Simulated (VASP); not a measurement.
# FeSi16 (a cell with a defect): relaxation of the atoms with PBEsol

The system is FeSi16 (a cell with a defect).

```
Si Fe
1.0
     0.00000    5.43000    5.43000
     5.43000    0.00000    5.43000
     5.43000    5.43000    0.00000
Si Fe
16 1
Cartesian
  0.0000 0.0000 0.0000
  1.3575 1.3575 1.3575
  2.7150 2.7150 0.0000
  4.0725 4.0725 1.3575
  2.7150 0.0000 2.7150
  4.0725 1.3575 4.0725
  5.4300 2.7150 2.7150
  6.7875 4.0725 4.0725
  0.0000 2.7150 2.7150
  1.3575 4.0725 4.0725
  2.7150 5.4300 2.7150
  4.0725 6.7875 4.0725
  2.7150 2.7150 5.4300
  4.0725 4.0725 6.7875
  5.4300 5.4300 5.4300
  6.7875 6.7875 6.7875
  4.0306 6.7496 6.7463
```

```json
{
 "Program": "VASP 6.6.1",
 "Task": "relaxation of the atoms",
 "Functional": "PBEsol",
 "Potentials or basis": "VASP PAW PBE potentials, release 64 (Si, Fe)",
 "Cutoff": "520 eV",
 "k mesh": "2 × 2 × 2",
 "Occupations": "gaussian, width 0.02 eV",
 "Spin": "collinear spin, ferromagnetic start",
 "Starting moments": "[0.0, 0.0, 0.0, 0.0, 0.0, 0.0, 0.0, 0.0, 0.0, 0.0, 0.0, 0.0, 0.0, 0.0, 0.0, 0.0, 2.5] μB",
 "Dipole correction": "no",
 "Further INCAR settings": "LREAL = Auto; ALGO = Normal; EDIFF = 1e-07; IBRION = 2; EDIFFG = -0.03; NSW = 80"
}
```

| Item | Value |
| --- | --- |
| Energy gained by relaxing | 2.3 meV/atom |
| Ionic steps | 8 |
| Pressure after relaxing | -0.3 GPa |
| Largest force after relaxing | 0.016 eV/Å |
| Net moment | 1.49 μB per cell |
| Site moments | Si +0.01, +0.03, -0.01, +0.00 (each value once); Fe +0.94 μB |
| Valence electrons inside the program's atomic spheres | Si 1.68, 1.69, 1.71 (each value once); Fe 7.37 |

Forces in eV/Å, atoms in the order of the input:
```
Si   0.011 -0.002 -0.001
Si   0.005  0.001  0.001
Si   0.002  0.001  0.002
Si  -0.002  0.005 -0.002
Si   0.003  0.002  0.001
Si  -0.001 -0.002  0.006
Si  -0.007 -0.007 -0.007
Si  -0.003 -0.002 -0.002
Si   0.003  0.002  0.003
Si  -0.007 -0.006 -0.007
Si  -0.001 -0.002  0.011
Si   0.001  0.001  0.005
Si  -0.002  0.011 -0.002
Si   0.001  0.003  0.001
Si   0.001  0.003  0.003
Si   0.006 -0.002 -0.001
Fe  -0.010 -0.008 -0.009
```

Stress tensor (GPa, compression positive):
```
-0.30  0.13  0.12
 0.13 -0.30  0.13
 0.12  0.13 -0.30
```

The path:
```tsv
step	energy change (eV)	largest force (eV/Å)	pressure (GPa)
1	0.0000	0.4698	-0.09
2	-0.0327	0.1868	-0.28
3	-0.0335	0.1618	-0.31
4	-0.0369	0.1302	-0.30
5	-0.0377	0.1050	-0.29
6	-0.0392	0.0355	-0.29
7	-0.0394	0.0413	-0.29
8	-0.0398	0.0156	-0.30
```

Final structure:
```cif
data_structure
_symmetry_space_group_name_H-M 'P 1'
_symmetry_Int_Tables_number 1
_cell_length_a 7.6792
_cell_length_b 7.6792
_cell_length_c 7.6792
_cell_angle_alpha 60.000
_cell_angle_beta 60.000
_cell_angle_gamma 60.000
_cell_volume 320.21
loop_
_atom_site_label
_atom_site_type_symbol
_atom_site_fract_x
_atom_site_fract_y
_atom_site_fract_z
_atom_site_occupancy
Si1 Si 0.99711 0.00129 0.00124 1
Si2 Si 0.12370 0.12587 0.12599 1
Si3 Si 0.00173 0.99569 0.50174 1
Si4 Si 0.12465 0.12408 0.62465 1
Si5 Si 0.00165 0.50170 0.99588 1
Si6 Si 0.12470 0.62467 0.12411 1
Si7 Si 0.00009 0.50014 0.50010 1
Si8 Si 0.12379 0.62353 0.62374 1
Si9 Si 0.50072 0.00075 0.00072 1
Si10 Si 0.62476 0.12472 0.12475 1
Si11 Si 0.50123 0.00130 0.49710 1
Si12 Si 0.62600 0.12585 0.62370 1
Si13 Si 0.50127 0.49707 0.00128 1
Si14 Si 0.62591 0.62372 0.12589 1
Si15 Si 0.49592 0.50169 0.50164 1
Si16 Si 0.62411 0.62468 0.62471 1
Fe1 Fe 0.87424 0.37408 0.37421 1
```

Levels at points of the mesh, in eV from the Fermi level:
Spin up:
```
           k point  band 34  band 35  band 36  band 37  band 38  band 39  band 40  band 41
(0.00, 0.00, 0.00)    -0.10    -0.06    -0.06    -0.03    -0.03     0.62     0.62     0.85
(0.50, 0.00, 0.00)    -0.62    -0.60    -0.10    -0.08     0.77     1.30     1.31     1.32
(0.00, 0.50, 0.00)    -0.62    -0.60    -0.10    -0.08     0.77     1.30     1.31     1.32
(0.00, 0.00, 0.50)    -0.62    -0.60    -0.10    -0.08     0.77     1.30     1.31     1.32
(0.50, 0.50, 0.50)    -0.61    -0.61    -0.09    -0.09     0.78     1.29     1.33     1.33
(0.50, 0.50, 0.00)    -0.99    -0.59    -0.58     0.14     0.82     1.30     2.04     2.05
(0.00, 0.50, 0.50)    -0.99    -0.59    -0.58     0.14     0.82     1.30     2.04     2.05
(0.50, 0.00, 0.50)    -0.99    -0.59    -0.58     0.14     0.82     1.30     2.04     2.05
```
Spin down:
| k point | band 32 | band 33 | band 34 | band 35 | band 36 | band 37 | band 38 | band 39 |
| --- | --- | --- | --- | --- | --- | --- | --- | --- |
| (0.00, 0.00, 0.00) | -0.78 | -0.09 | -0.03 | 0.03 | 0.03 | 0.30 | 0.30 | 0.97 |
| (0.50, 0.00, 0.00) | -0.99 | -0.72 | -0.20 | -0.17 | 0.40 | 0.43 | 0.84 | 1.37 |
| (0.00, 0.50, 0.00) | -0.99 | -0.72 | -0.20 | -0.17 | 0.40 | 0.43 | 0.84 | 1.37 |
| (0.00, 0.00, 0.50) | -0.99 | -0.72 | -0.20 | -0.17 | 0.40 | 0.43 | 0.84 | 1.37 |
| (0.50, 0.50, 0.50) | -0.99 | -0.74 | -0.17 | -0.17 | 0.41 | 0.42 | 0.86 | 1.35 |
| (0.50, 0.50, 0.00) | -1.47 | -0.94 | -0.17 | -0.15 | -0.13 | 0.92 | 0.98 | 1.46 |
| (0.00, 0.50, 0.50) | -1.47 | -0.94 | -0.17 | -0.15 | -0.13 | 0.92 | 0.98 | 1.46 |
| (0.50, 0.00, 0.50) | -1.47 | -0.94 | -0.17 | -0.15 | -0.13 | 0.92 | 0.98 | 1.46 |

It took 7.2 min on 4 MPI ranks on Intel(R) Xeon(R) 6975P-C (Granite Rapids) (shared host), peak memory 0.48 GiB a rank.

Caveat: the k points lie up to 0.50 Å⁻¹ apart; the PAW data sets were made with another functional, which shifts forces and pressure a little.
